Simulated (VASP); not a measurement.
# Ni in VASP: a series of runs

The runs below take Ni through single point, with PBEsol.

Program: VASP 6.6.1. These are calculated values, not measurements. Logs are shortened: lines on timing, memory, paths and dates and some standing lists are left out, and cuts for length are marked.

## (1) The cell of the first run

The typed cell holds 1 atom: a = 2.443 Å, b = 2.443 Å, c = 2.443 Å, α = 60.02°, β = 60.02°, γ = 60.02°.

## (2) Single point, PBEsol

INCAR

```
PREC = Accurate
ENCUT = 600
EDIFF = 1E-6
ISMEAR = 0
SIGMA = 0.1
LREAL = F
LASPH = T
NELM = 120
ALGO = Normal
ISIF = 2
LWAVE = F
LCHARG = F
GGA = PS
NBANDS = 11
GGA_COMPAT = F
```

KPOINTS

```
regular mesh
0
Gamma
  9 9 9
```

POSCAR

```
Ni
1.0
    1.2217502350      0.7053778271      1.9943986751
   -1.2217502350      0.7053778271      1.9943986751
    0.0000000000     -1.4107556541      1.9943986751
Ni
1
Direct
    0.0000000000      0.0000000000      0.0000000000
```

Potentials or basis: VASP PAW PBE potentials, release 64 (Ni).

Launch:

```
$ cat potpaw_PBE.64/Ni/POTCAR > POTCAR
$ mpirun -np 1 vasp_std > vasp.out
```

OUTCAR:

```text
PREC = Accurate
   ENCUT = 600
   EDIFF = 1E-6
   ISMEAR = 0
   LREAL = F
   LASPH = T
   NELM = 120
   ISIF = 2
   GGA = PS

 ion  position               nearest neighbor table
   1  0.000  0.000  0.000-

  LATTYP: Found a trigonal (rhomboedric) cell.
 ALAT       =     2.4429198904
 COS(alpha) =     0.4997623137

  Lattice vectors:

 A1 = (   1.2217502350,   0.7053778271,   1.9943986751)
 A2 = (  -1.2217502350,   0.7053778271,   1.9943986751)
 A3 = (   0.0000000000,  -1.4107556541,   1.9943986751)

Analysis of symmetry for initial positions (statically):
=====================================================================
 Subroutine PRICEL returns:
 Original cell was already a primitive cell.

 Routine SETGRP: Setting up the symmetry group for a
 trigonal (rhombohedral) supercell.

 Subroutine GETGRP returns: Found 12 space group operations
 (whereof 12 operations were pure point group operations)
 out of a pool of 12 trial point group operations.

The static configuration has the point symmetry D_3d.

Analysis of symmetry for dynamics (positions and initial velocities):
=====================================================================
 Subroutine PRICEL returns:
 Original cell was already a primitive cell.

 Routine SETGRP: Setting up the symmetry group for a
 trigonal (rhombohedral) supercell.

 Subroutine GETGRP returns: Found 12 space group operations
 (whereof 12 operations were pure point group operations)
 out of a pool of 12 trial point group operations.

The dynamic configuration has the point symmetry D_3d.

 Subroutine INISYM returns: Found 12 space group operations
 (whereof 12 operations are pure point group operations),
 and found     1 'primitive' translations

----------------------------------------------------------------------------------------

                                     Primitive cell

  volume of cell :      10.3126

  direct lattice vectors                    reciprocal lattice vectors
     1.221750235  0.705377827  1.994398675     0.409248949  0.236279991  0.167134755
    -1.221750235  0.705377827  1.994398675    -0.409248949  0.236279991  0.167134755
     0.000000000 -1.410755654  1.994398675     0.000000000 -0.472559982  0.167134755

  length of vectors
     2.442919890  2.442919890  2.442919890     0.501245412  0.501245412  0.501245412

  position of ions in fractional coordinates (direct lattice)
     0.000000000  0.000000000  0.000000000

  ion indices of the primitive-cell ions
   primitive index   ion index
                 1           1

----------------------------------------------------------------------------------------

 KPOINTS: regular mesh

Automatic generation of k-mesh.
 Grid dimensions read from file:
 generate k-points for:    9    9    9

 Generating k-lattice:

  Cartesian coordinates                     Fractional coordinates (reciprocal lattice)
     0.045472105  0.026253332  0.018570528     0.111111111  0.000000000  0.000000000
    -0.045472105  0.026253332  0.018570528     0.000000000  0.111111111  0.000000000
     0.000000000 -0.052506665  0.018570528    -0.000000000 -0.000000000  0.111111111

  Length of vectors
     0.055693935  0.055693935  0.055693935

  Shift w.r.t. Gamma in fractional coordinates (k-lattice)
     0.000000000  0.000000000  0.000000000

 Subroutine IBZKPT returns following result:
 ===========================================

 Found     85 irreducible k-points:

 Following reciprocal coordinates:
            Coordinates               Weight
  0.000000  0.000000  0.000000      1.000000
  0.111111 -0.000000  0.000000      6.000000
  0.222222 -0.000000  0.000000      6.000000
  0.333333 -0.000000  0.000000      6.000000
  0.444444 -0.000000  0.000000      6.000000
  0.111111  0.111111  0.000000      6.000000
[... 16 lines left out ...]
 -0.333333  0.333333  0.000000      6.000000
  0.444444  0.444444  0.000000      6.000000
 [... further k-points ...]
   k-points           NKPTS =     85   k-points in BZ     NKDIM =     85   number of bands    NBANDS=     11
   number of dos      NEDOS =    301   number of ions     NIONS =      1
   total plane-waves  NPLWV =   8000
   dimension x,y,z NGX =    20 NGY =   20 NGZ =   20
   dimension x,y,z NGXF=    40 NGYF=   40 NGZF=   40
   ions per type =               1
   NGX,Y,Z   is equivalent  to a cutoff of  13.61, 13.61, 13.61 a.u.
   NGXF,Y,Z  is equivalent  to a cutoff of  27.22, 27.22, 27.22 a.u.
 SYSTEM =  unknown system
   PREC   = accura    normal or accurate (medium, high low for compatibility)
   ISTART =      0    job   : 0-new  1-cont  2-samecut
   ICHARG =      2    charge: 1-file 2-atom 10-const
   ISPIN  =      1    spin polarized calculation?
   LNONCOLLINEAR =      F non collinear calculations
   LSORBIT =      F    spin-orbit coupling
   LASPH  =      T    aspherical Exc in radial PAW
   ENCUT  =  600.0 eV  44.10 Ry    6.64 a.u.   4.88  4.88  4.88*2*pi/ulx,y,z
   NELM   =    120;   NELMIN=  2; NELMDL= -5     # of ELM steps
   EDIFF  = 0.1E-05   stopping-criterion for ELM
   LREAL  =      F    real-space projection
[... 7 lines left out ...]
   TEBEG  =    0.0;   TEEND  =   0.0 temperature during run
   PSTRESS=    0.0 pullay stress
   NELECT =      10.0000    total number of electrons
   NUPDOWN=      -1.0000    fix difference up-down
   EMIN   =  10.00;   EMAX   =-10.00  energy-range for DOS
   EFERMI =   0.00;   METHOD = LEGACY
   ISMEAR =     0;   SIGMA  =   0.10  broadening in eV -4-tet -1-fermi 0-gaus
   EFERMI_NEDOS =   21; number of points for ismear=-14 and -15
   IALGO  =     38    algorithm
   IMIX   =      4    mixing-type and parameters
     AMIX     =   0.40;   BMIX     =  1.00
     AMIX_MAG =   1.60;   BMIX_MAG =  1.00
  volume/ion in A,a.u.               =      10.31        69.59
  Fermi-wavevector in a.u.,A,eV,Ry     =   1.620388  3.062089 35.724235  2.625657
  Thomas-Fermi vector in A             =   2.714335
   LORBIT       =      0    0 simple, 1 ext, 2 COOP (PROOUT), +10 PAW based schemes
   GGA     = PS    functional components
   LHFCALC =     F    Hartree Fock is set to
   AEXX    =    0.0000 exact exchange contribution
   IVDW    =     0    specifies the selected vdW correction
   LEPSILON=     F    determine dielectric tensor
   LRPA    =     F    only Hartree local field effects (RPA)
 non-spin polarized calculation
 Gauss-broadening in eV      SIGMA  =   0.10
  energy-cutoff  :      600.00
  volume of cell :       10.31
 maximum number of plane-waves:       353
   NGX =  9   NGY =  9   NGZ =  9

 number of electron      10.0000000 magnetization

 number of electron       9.9999993 magnetization

 Free energy of the ion-electron system (eV)
  ---------------------------------------------------
  ext. energy  EPLUGINS =         0.00000000
  ---------------------------------------------------
  free energy    TOTEN  =        -6.10536750 eV

  energy without entropy =       -6.08745585  energy(sigma->0) =       -6.09641168

 E-fermi :   9.7551     XC(G=0): -13.7570

 val. band max:        9.7510386412   @ k =   0.4444   0.4444   0.3333
 cond. band min:       9.7762559079   @ k =  -0.3333  -0.3333   0.2222
 fundamental gap:      0.0252172667
 Fermi energy:         9.7550610274

 k-point     1 :       0.0000    0.0000    0.0000
  band No.  band energies     occupation
      1       0.5195      2.00000
      2       7.7548      2.00000
      3       7.7548      2.00000
      4       7.7572      2.00000
      5       8.9687      2.00000
      6       8.9687      2.00000
      7      34.0599      0.00000
      8      38.3700      0.00000
      9      38.3700      0.00000
     10      38.3880      0.00000
     11      41.5410      0.00000

 k-point     2 :       0.1111   -0.0000    0.0000
  band No.  band energies     occupation
      1       1.0176      2.00000
      2       7.6190      2.00000
      3       7.8626      2.00000
      4       7.8650      2.00000
      5       8.9273      2.00000
      6       8.9274      2.00000
      7      32.0409      0.00000
      8      35.4015      0.00000
      9      37.5484      0.00000
     10      37.5625      0.00000
     11      42.5573      0.00000

 k-point     3 :       0.2222   -0.0000    0.0000
  band No.  band energies     occupation
      1       2.4047      2.00000
      2       7.3722      2.00000
      3       7.9881      2.00000
      4       7.9911      2.00000
      5       8.9933      2.00000
      6       8.9933      2.00000
      7      26.3950      0.00000
      8      34.4922      0.00000
      9      36.5155      0.00000
     10      36.5272      0.00000
     11      42.5629      0.00000

 k-point     4 :       0.3333   -0.0000    0.0000
  band No.  band energies     occupation
      1       4.1318      2.00000
      2       7.5995      2.00000
      3       7.8732      2.00000
      4       7.8764      2.00000
      5       9.3695      2.00000
      6       9.3701      2.00000
      7      21.0070      0.00000
      8      33.4036      0.00000
      9      35.8717      0.00000
     10      35.8815      0.00000
     11      40.1334      0.00000
[... 239 lines left out ...]
 k-point    22 :      -0.4444    0.3333   -0.0000
  band No.  band energies     occupation
      1       5.7997      2.00000
      2       6.2120      2.00000
      3       8.1422      2.00000
      4       9.1117      2.00000
      5       9.7766      0.76100
      6      14.3505      0.00000
      7      18.8902      0.00000
      8      21.5954      0.00000
      9      27.4543      0.00000
     10      32.2098      0.00000
     11      41.5960      0.00000

 k-point    23 :      -0.3333    0.3333    0.0000
  band No.  band energies     occupation
      1       6.3047      2.00000
      2       6.4677      2.00000
      3       7.5005      2.00000
      4       8.8380      2.00000
      5       9.4552      1.99998
      6      15.0327      0.00000
      7      17.8202      0.00000
      8      21.0667      0.00000
      9      29.4391      0.00000
     10      32.7077      0.00000
     11      47.6875      0.00000

 k-point    24 :       0.4444    0.4444    0.0000
  band No.  band energies     occupation
      1       5.1577      2.00000
      2       5.8226      2.00000
      3       9.7304      1.27298
      4       9.8588      0.14253
      5       9.8589      0.14185
      6      11.6119      0.00000
      7      20.8447      0.00000
      8      25.5074      0.00000
      9      25.5196      0.00000
     10      30.4851      0.00000
     11      34.3746      0.00000

 [... further k-points ...]

------------------------ aborting loop because EDIFF is reached ----------------------------------------

  FORCE on cell =-STRESS in cart. coord.  units (eV):
  Direction    XX          YY          ZZ          XY          YZ          ZX
  --------------------------------------------------------------------------------------
  -------------------------------------------------------------------------------------
  Total       -0.0134074     -0.0134074     -0.0072888      0.0000000     -0.0000000      0.0000000
  in kB       -2.0829964     -2.0829964     -1.1324049      0.0000000     -0.0000000      0.0000000
  external PRESSURE =      -1.7661326 kB  Pullay stress =       0.0000000 kB

 VOLUME and BASIS-vectors are now :
 -----------------------------------------------------------------------------
  energy-cutoff  :      600.00
  volume of cell :       10.31
      direct lattice vectors                 reciprocal lattice vectors
     1.221750235  0.705377827  1.994398675     0.409248949  0.236279991  0.167134755
    -1.221750235  0.705377827  1.994398675    -0.409248949  0.236279991  0.167134755
     0.000000000 -1.410755654  1.994398675     0.000000000 -0.472559982  0.167134755

 POSITION                                       TOTAL-FORCE (eV/Angst)
 -----------------------------------------------------------------------------------
      0.00000      0.00000      0.00000         0.000000     -0.000000      0.000000
 -----------------------------------------------------------------------------------
    total drift:                               -0.000000      0.000000      0.000000

  FREE ENERGIE OF THE ION-ELECTRON SYSTEM (eV)
  ---------------------------------------------------
  free  energy   TOTEN  =        -6.1053675044 eV

  energy  without entropy=       -6.0874558528  energy(sigma->0) =       -6.09641168
```

Wall time 7.2 s (1 thread of Intel Xeon Platinum 8375C at 2.90GHz (Ice Lake), shared host); peak memory 0.13 GiB.

Results:

```yaml
Free_energy: -6.1054 eV
Pressure: -0.2 GPa
Band_gap_on_the_k_mesh: zero (bands 5 and 6 overlap by 0.97 eV)
```

Stress tensor (GPa, compression positive):
```
-0.21  0.00  0.00
 0.00 -0.21  0.00
 0.00  0.00 -0.11
```

Levels at points of the mesh, in eV from the Fermi level:
```csv
k point,band 2,band 3,band 4,band 5,band 6,band 7,band 8,band 9
"(0.00, 0.00, 0.00)",-2.00,-2.00,-2.00,-0.79,-0.79,24.30,28.61,28.61
```

Caveat: the PAW data sets were made with another functional, which shifts forces and pressure a little; the run has no spin polarisation. Spin polarisation is off, so any magnetic state and its effect on volume and gap are missing.

## (3) Single point, PBEsol, collinear spin, ferromagnetic start

This run uses another cell than the first one, of 11.05 Å³/atom.

INCAR

```
ALGO = Normal
EDIFF = 1E-6
ENCUT = 600
GGA = PS
GGA_COMPAT = False
ISIF = 2
ISMEAR = 0
ISPIN = 2
LASPH = True
LCHARG = True
LELF = True
LMAXMIX = 4
LORBIT = 11
LREAL = False
LVHAR = True
LWAVE = False
MAGMOM = 2
NBANDS = 15
NELM = 200
PREC = Accurate
SIGMA = 0.1
```

KPOINTS

```
k-points
0
Gamma
  8 8 8
```

POSCAR

```
Ni
1.0
    0.0000000000      1.7679500000      1.7679500000
    1.7679500000      0.0000000000      1.7679500000
    1.7679500000      1.7679500000      0.0000000000
Ni
1
Direct
    0.0000000000      0.0000000000      0.0000000000
```

Potentials or basis: VASP PAW PBE potentials, release 64 (Ni).

Launch:

```
$ cat potpaw_PBE.64/Ni/POTCAR > POTCAR
$ mpirun -np 1 vasp_std > vasp.out
```

OUTCAR:

```text
EDIFF = 1E-6
   ENCUT = 600
   GGA = PS
   ISIF = 2
   ISMEAR = 0
   ISPIN = 2
   LASPH = True
   LORBIT = 11
   LREAL = False
   NELM = 200
   PREC = Accurate

 ion  position               nearest neighbor table
   1  0.000  0.000  0.000-

  LATTYP: Found a face centered cubic cell.
 ALAT       =     3.5359000000

  Lattice vectors:

 A1 = (   0.0000000000,   1.7679500000,   1.7679500000)
 A2 = (   1.7679500000,   0.0000000000,   1.7679500000)
[... 1072 lines left out ...]
  -------------------------------------------------------------------------------------
  Total       -0.8328163     -0.8328163     -0.8328163      0.0000000      0.0000000      0.0000000
  in kB     -120.7313010   -120.7313010   -120.7313010      0.0000000      0.0000000      0.0000000
  external PRESSURE =    -120.7313010 kB  Pullay stress =       0.0000000 kB

 VOLUME and BASIS-vectors are now :
 -----------------------------------------------------------------------------
  energy-cutoff  :      600.00
  volume of cell :       11.05
      direct lattice vectors                 reciprocal lattice vectors
     0.000000000  1.767950000  1.767950000    -0.282813428  0.282813428  0.282813428
     1.767950000  0.000000000  1.767950000     0.282813428 -0.282813428  0.282813428
     1.767950000  1.767950000  0.000000000     0.282813428  0.282813428 -0.282813428

 POSITION                                       TOTAL-FORCE (eV/Angst)
 -----------------------------------------------------------------------------------
      0.00000      0.00000      0.00000        -0.000000      0.000000      0.000000
 -----------------------------------------------------------------------------------
    total drift:                                0.000000      0.000000      0.000000

  FREE ENERGIE OF THE ION-ELECTRON SYSTEM (eV)
  ---------------------------------------------------
  free  energy   TOTEN  =        -6.1122955043 eV

  energy  without entropy=       -6.1024066208  energy(sigma->0) =       -6.10735106

 total charge

# of ion       s       p       d       tot
------------------------------------------
    1        0.494   0.494   8.295   9.283

 magnetization (x)

# of ion       s       p       d       tot
------------------------------------------
    1       -0.004  -0.021   0.734   0.708
```

stdout:

```text
POSCAR found type information on POSCAR Ni
 POSCAR found :  1 types and       1 ions
 scaLAPACK will be used
 -----------------------------------------------------------------------------
|                                                                             |
|                                                                             |
|     You enforced a specific xc type in the INCAR file but a different       |
|     I HOPE YOU KNOW WHAT YOU ARE DOING!                                     |
|                                                                             |
 -----------------------------------------------------------------------------

 LDA part: xc-table for (Slater+PW92), standard interpolation
 POSCAR, INCAR and KPOINTS ok, starting setup
 FFT: planning ... GRIDC
 FFT: planning ... GRID_SOFT
 FFT: planning ... GRID
 WAVECAR not read
 entering main loop
```

Wall time 13 s (1 thread of Intel Xeon Platinum 8375C at 2.90GHz (Ice Lake), shared host); peak memory 0.13 GiB.

Results:

```yaml
Free_energy: -6.1123 eV
Pressure: -12.1 GPa
Net_moment: 0.70 μB per cell
Site_moments: Ni +0.71 μB
Valence_electrons_inside_the_program's_atomic_spheres: Ni 9.28
```

Caveat: the k points lie up to 0.38 Å⁻¹ apart; the PAW data sets were made with another functional, which shifts forces and pressure a little.

The gap in the log of VASP goes by the Fermi energy; the results here count the filled bands.